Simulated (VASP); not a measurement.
# Lu2Tl (P1) in VASP: single point with PBE

Aim: the single point of Lu2Tl with PBE.

Program: VASP 6.6.1. These are calculated values, not measurements. Logs are shortened: lines on timing, memory, paths and dates and some standing lists are left out, and cuts for length are marked.

## (1) The cell of the first run

The typed cell holds 6 atoms: a = 5.302 Å, b = 5.302 Å, c = 6.606 Å, α = 90.00°, β = 90.00°, γ = 120.00°.

## (2) Single point, PBE

File INCAR:

```
SYSTEM = Lu2Tl
PREC = Accurate
ENCUT = 520
EDIFF = 1E-6
ISMEAR = 0
SIGMA = 0.1
LREAL = .FALSE.
LASPH = .TRUE.
NELM = 60
ALGO = Normal
ISIF = 2
LWAVE = .FALSE.
LCHARG = .TRUE.
GGA = PE
LELF = .TRUE.
LVHAR = .TRUE.
NBANDS = 72
```

File KPOINTS:

```
Automatic mesh
0
G
  3 3 2
  0 0 0
```

File POSCAR:

```
Lu2Tl
1.0
    5.3023780000      0.0000000000      0.0000000000
   -2.6511890000      4.5919960000      0.0000000000
    0.0000000000      0.0000000000      6.6060820000
Lu Tl
4 2
Direct
    0.3311166808      0.6487405477      0.7543466763
    0.6461380740      0.3277949284      0.2501903549
    0.0035884628     -0.0018824058      0.0007200940
    0.0076391904      0.0033105430      0.5066423638
    0.3351946110      0.6768120007      0.2419517348
    0.6709865543      0.3397012976      0.7531785103
```

Potentials or basis: VASP PAW PBE potentials, release 64 (Lu, Tl_d).

Started as:

```bash
$ cat potpaw_PBE.64/Lu/POTCAR potpaw_PBE.64/Tl_d/POTCAR > POTCAR
$ mpirun -np 1 vasp_std > vasp.out
```

OUTCAR:

```text
SYSTEM = Lu2Tl
   PREC = Accurate
   ENCUT = 520
   EDIFF = 1E-6
   ISMEAR = 0
   LREAL = .FALSE.
   LASPH = .TRUE.
   NELM = 60
   ISIF = 2
   GGA = PE

 ion  position               nearest neighbor table
   1  0.331  0.649  0.754-   6 2.98   6 3.03   6 3.17   5 3.22   4 3.39   5 3.39   3 3.40   3 3.49
                             3 3.51   4 3.51   4 3.52
   2  0.646  0.328  0.250-   5 2.99   5 3.03   5 3.16   6 3.29   6 3.32   3 3.38   4 3.39   3 3.49
                             4 3.54   3 3.56   4 3.58
   3  0.004  0.998  0.001-   4 3.26   4 3.34   2 3.38   5 3.40   1 3.40   6 3.44   5 3.46   6 3.47
                             1 3.49   2 3.49   5 3.50   6 3.50   1 3.51   2 3.56
   4  0.008  0.003  0.507-   3 3.26   3 3.34   1 3.39   2 3.39   6 3.45   6 3.46   5 3.48   6 3.49
                             1 3.51   1 3.52   2 3.54   5 3.55   5 3.55   2 3.58
   5  0.335  0.677  0.242-   2 2.99   2 3.03   2 3.16   1 3.22   1 3.39   3 3.40   3 3.46   4 3.48
                             3 3.50   4 3.55   4 3.55
   6  0.671  0.340  0.753-   1 2.98   1 3.03   1 3.17   2 3.29   2 3.32   3 3.44   4 3.45   4 3.46
                             3 3.47   4 3.49   3 3.50

  LATTYP: Found a hexagonal cell.
 ALAT       =     5.3023780000
 C/A-ratio  =     1.2458715693

  Lattice vectors:

 A1 = (   5.3023780000,   0.0000000000,   0.0000000000)
 A2 = (  -2.6511890000,   4.5919960000,   0.0000000000)
 A3 = (   0.0000000000,   0.0000000000,   6.6060820000)

Analysis of symmetry for initial positions (statically):
=====================================================================
 Subroutine PRICEL returns:
 Original cell was already a primitive cell.

 Routine SETGRP: Setting up the symmetry group for a
 hexagonal supercell.

 Subroutine GETGRP returns: Found  1 space group operations
 (whereof  1 operations were pure point group operations)
 out of a pool of 24 trial point group operations.

The static configuration has the point symmetry C_1 .

Analysis of symmetry for dynamics (positions and initial velocities):
=====================================================================
 Subroutine PRICEL returns:
 Original cell was already a primitive cell.

 Routine SETGRP: Setting up the symmetry group for a
 hexagonal supercell.

 Subroutine GETGRP returns: Found  1 space group operations
 (whereof  1 operations were pure point group operations)
 out of a pool of 24 trial point group operations.

The dynamic configuration has the point symmetry C_1 .

 Subroutine INISYM returns: Found  1 space group operations
 (whereof  1 operations are pure point group operations),
 and found     1 'primitive' translations

----------------------------------------------------------------------------------------

                                     Primitive cell

  volume of cell :     160.8482

  direct lattice vectors                    reciprocal lattice vectors
     5.302378000  0.000000000  0.000000000     0.188594627  0.108885112  0.000000000
    -2.651189000  4.591996000  0.000000000     0.000000000  0.217770225  0.000000000
     0.000000000  0.000000000  6.606082000     0.000000000  0.000000000  0.151375657

  length of vectors
     5.302378000  5.302379690  6.606082000     0.217770294  0.217770225  0.151375657

  position of ions in fractional coordinates (direct lattice)
     0.331116681  0.648740548  0.754346676
     0.646138074  0.327794928  0.250190355
     0.003588463  0.998117594  0.000720094
     0.007639190  0.003310543  0.506642364
     0.335194611  0.676812001  0.241951735
     0.670986554  0.339701298  0.753178510

  ion indices of the primitive-cell ions
   primitive index   ion index
                 1           1
                 2           2
                 3           3
                 4           4
                 5           5
                 6           6

----------------------------------------------------------------------------------------

 KPOINTS: Automatic mesh

Automatic generation of k-mesh.
 Grid dimensions read from file:
 generate k-points for:    3    3    2

 Generating k-lattice:

  Cartesian coordinates                     Fractional coordinates (reciprocal lattice)
     0.062864876  0.036295037  0.000000000     0.333333333 -0.000000000  0.000000000
     0.000000000  0.072590075  0.000000000     0.000000000  0.333333333  0.000000000
     0.000000000  0.000000000  0.075687828     0.000000000  0.000000000  0.500000000

  Length of vectors
     0.072590098  0.072590075  0.075687828

  Shift w.r.t. Gamma in fractional coordinates (k-lattice)
     0.000000000  0.000000000  0.000000000

 Subroutine IBZKPT returns following result:
 ===========================================

 Found     10 irreducible k-points:

 Following reciprocal coordinates:
            Coordinates               Weight
  0.000000  0.000000  0.000000      1.000000
  0.333333 -0.000000  0.000000      2.000000
  0.000000  0.333333  0.000000      2.000000
 -0.333333  0.333333  0.000000      2.000000
  0.333333  0.333333  0.000000      2.000000
  0.000000  0.000000  0.500000      1.000000
  0.333333 -0.000000  0.500000      2.000000
  0.000000  0.333333  0.500000      2.000000
 -0.333333  0.333333  0.500000      2.000000
  0.333333  0.333333  0.500000      2.000000
   k-points           NKPTS =     10   k-points in BZ     NKDIM =     10   number of bands    NBANDS=     72
   number of dos      NEDOS =    301   number of ions     NIONS =      6
   total plane-waves  NPLWV =  80000
   dimension x,y,z NGX =    40 NGY =   40 NGZ =   50
   dimension x,y,z NGXF=    80 NGYF=   80 NGZF=  100
   ions per type =               4   2
   NGX,Y,Z   is equivalent  to a cutoff of  12.54, 12.54, 12.58 a.u.
   NGXF,Y,Z  is equivalent  to a cutoff of  25.08, 25.08, 25.17 a.u.
 SYSTEM =  Lu2Tl
   PREC   = accura    normal or accurate (medium, high low for compatibility)
   ISTART =      0    job   : 0-new  1-cont  2-samecut
   ICHARG =      2    charge: 1-file 2-atom 10-const
   ISPIN  =      1    spin polarized calculation?
   LNONCOLLINEAR =      F non collinear calculations
   LSORBIT =      F    spin-orbit coupling
   LASPH  =      T    aspherical Exc in radial PAW
   ENCUT  =  520.0 eV  38.22 Ry    6.18 a.u.   9.86  9.86 12.28*2*pi/ulx,y,z
   NELM   =     60;   NELMIN=  2; NELMDL= -5     # of ELM steps
   EDIFF  = 0.1E-05   stopping-criterion for ELM
   LREAL  =      F    real-space projection
   EDIFFG = 0.1E-04   stopping-criterion for IOM
   NSW    =      0    number of steps for IOM
   IBRION =     -1    ionic relax: 0-MD 1-quasi-New 2-CG
   NFREE  =      0    steps in history (QN), initial steepest desc. (CG)
   ISIF   =      2    stress and relaxation
   ISYM   =      2    0-nonsym 1-usesym 2-fastsym
   POTIM  = 0.5000    time-step for ionic-motion
   TEBEG  =    0.0;   TEEND  =   0.0 temperature during run
   PSTRESS=    0.0 pullay stress
   NELECT =     126.0000    total number of electrons
   NUPDOWN=      -1.0000    fix difference up-down
   EMIN   =  10.00;   EMAX   =-10.00  energy-range for DOS
   EFERMI =   0.00;   METHOD = LEGACY
   ISMEAR =     0;   SIGMA  =   0.10  broadening in eV -4-tet -1-fermi 0-gaus
   EFERMI_NEDOS =   21; number of points for ismear=-14 and -15
   IALGO  =     38    algorithm
   IMIX   =      4    mixing-type and parameters
     AMIX     =   0.40;   BMIX     =  1.00
     AMIX_MAG =   1.60;   BMIX_MAG =  1.00
  volume/ion in A,a.u.               =      26.81       180.91
  Fermi-wavevector in a.u.,A,eV,Ry     =   1.509129  2.851840 30.986856  2.277470
  Thomas-Fermi vector in A             =   2.619492
   LORBIT       =      0    0 simple, 1 ext, 2 COOP (PROOUT), +10 PAW based schemes
   GGA     = PE    functional components
   LHFCALC =     F    Hartree Fock is set to
   AEXX    =    0.0000 exact exchange contribution
   IVDW    =     0    specifies the selected vdW correction
   LEPSILON=     F    determine dielectric tensor
   LRPA    =     F    only Hartree local field effects (RPA)
 non-spin polarized calculation
 Gauss-broadening in eV      SIGMA  =   0.10
  energy-cutoff  :      520.00
  volume of cell :      160.85
 maximum number of plane-waves:      4341
   NGX = 19   NGY = 19   NGZ = 25

 number of electron     125.9999988 magnetization

 Free energy of the ion-electron system (eV)
  ---------------------------------------------------
  ext. energy  EPLUGINS =         0.00000000
  ---------------------------------------------------
  free energy    TOTEN  =       -23.64858947 eV

  energy without entropy =      -23.59567847  energy(sigma->0) =      -23.62213397

 E-fermi :   4.4693     XC(G=0): -10.9054

 val. band max:        4.4637319359   @ k =   0.3333  -0.0000   0.0000
 cond. band min:       4.4741735290   @ k =   0.0000   0.3333   0.0000
 fundamental gap:      0.0104415931
 Fermi energy:         4.4692967627

 k-point     1 :       0.0000    0.0000    0.0000
  band No.  band energies     occupation
      1     -52.3725      2.00000
      2     -52.3113      2.00000
      3     -52.2949      2.00000
      4     -52.2642      2.00000
      5     -23.1391      2.00000
      6     -23.1235      2.00000
[... 64 lines left out ...]
     71       7.2867      0.00000
     72       7.9297      0.00000

 k-point     2 :       0.3333   -0.0000    0.0000
  band No.  band energies     occupation
      1     -52.3716      2.00000
      2     -52.3086      2.00000
      3     -52.2979      2.00000
      4     -52.2649      2.00000
      5     -23.1941      2.00000
      6     -23.1293      2.00000
[... 64 lines left out ...]
     71       7.2115      0.00000
     72       7.3136      0.00000

 k-point     3 :       0.0000    0.3333    0.0000
  band No.  band energies     occupation
      1     -52.3717      2.00000
      2     -52.3074      2.00000
      3     -52.2988      2.00000
      4     -52.2650      2.00000
      5     -23.1907      2.00000
      6     -23.1347      2.00000
[... 514 lines left out ...]
     71       6.7463      0.00000
     72       6.8359      0.00000

 k-point    10 :       0.3333    0.3333    0.5000
  band No.  band energies     occupation
      1     -52.3713      2.00000
      2     -52.3035      2.00000
      3     -52.3008      2.00000
      4     -52.2673      2.00000
      5     -23.1421      2.00000
      6     -23.1327      2.00000
[... 64 lines left out ...]
     71       7.4396      0.00000
     72       7.5680      0.00000

------------------------ aborting loop because EDIFF is reached ----------------------------------------

  FORCE on cell =-STRESS in cart. coord.  units (eV):
  Direction    XX          YY          ZZ          XY          YZ          ZX
  --------------------------------------------------------------------------------------
  -------------------------------------------------------------------------------------
  Total        0.2827709      0.4426700      0.3687769      0.0145891      0.0408606      0.0071395
  in kB        2.8166263      4.4093500      3.6733143      0.1453196      0.4070042      0.0711147
  external PRESSURE =       3.6330969 kB  Pullay stress =       0.0000000 kB

 VOLUME and BASIS-vectors are now :
 -----------------------------------------------------------------------------
  energy-cutoff  :      520.00
  volume of cell :      160.85
      direct lattice vectors                 reciprocal lattice vectors
     5.302378000  0.000000000  0.000000000     0.188594627  0.108885112  0.000000000
    -2.651189000  4.591996000  0.000000000     0.000000000  0.217770225  0.000000000
     0.000000000  0.000000000  6.606082000     0.000000000  0.000000000  0.151375657

 POSITION                                       TOTAL-FORCE (eV/Angst)
 -----------------------------------------------------------------------------------
      0.03577      2.97901      4.98328        -0.052386      0.526202     -0.161056
      2.55702      1.50523      1.65278         0.423310      0.391248      0.097645
     -2.62717      4.58335      0.00476        -0.171400     -0.065831      0.011273
      0.03173      0.01520      3.34692        -0.192761     -0.153480     -0.134844
     -0.01703      3.10792      1.59835        -0.165184     -0.308225      0.255360
      2.65721      1.55991      4.97556         0.158420     -0.389915     -0.068377
 -----------------------------------------------------------------------------------
    total drift:                                0.000090      0.000011     -0.000044

  FREE ENERGIE OF THE ION-ELECTRON SYSTEM (eV)
  ---------------------------------------------------
  free  energy   TOTEN  =       -23.6485894713 eV

  energy  without entropy=      -23.5956784681  energy(sigma->0) =      -23.62213397
```

It took 2.9 min on 1 thread of AMD EPYC 7R43 (Zen 3), shared host; peak memory 0.28 GiB.

Results:

| Item | Value |
| --- | --- |
| Free energy | -23.6486 eV |
| Pressure | 0.4 GPa |
| Largest force | 0.585 eV/Å |
| Band gap on the k mesh | zero (band 63 reaches 4.89 eV, above the bottom of band 64 at 4.32 eV) |

Forces on the atoms (eV/Å):
```
Lu  -0.052  0.526 -0.161
Lu   0.423  0.391  0.098
Lu  -0.171 -0.066  0.011
Lu  -0.193 -0.153 -0.135
Tl  -0.165 -0.308  0.255
Tl   0.158 -0.390 -0.068
```

Caveat: the k points lie up to 0.48 Å⁻¹ apart; spin-orbit coupling is left out, which moves the levels of the heavy elements.
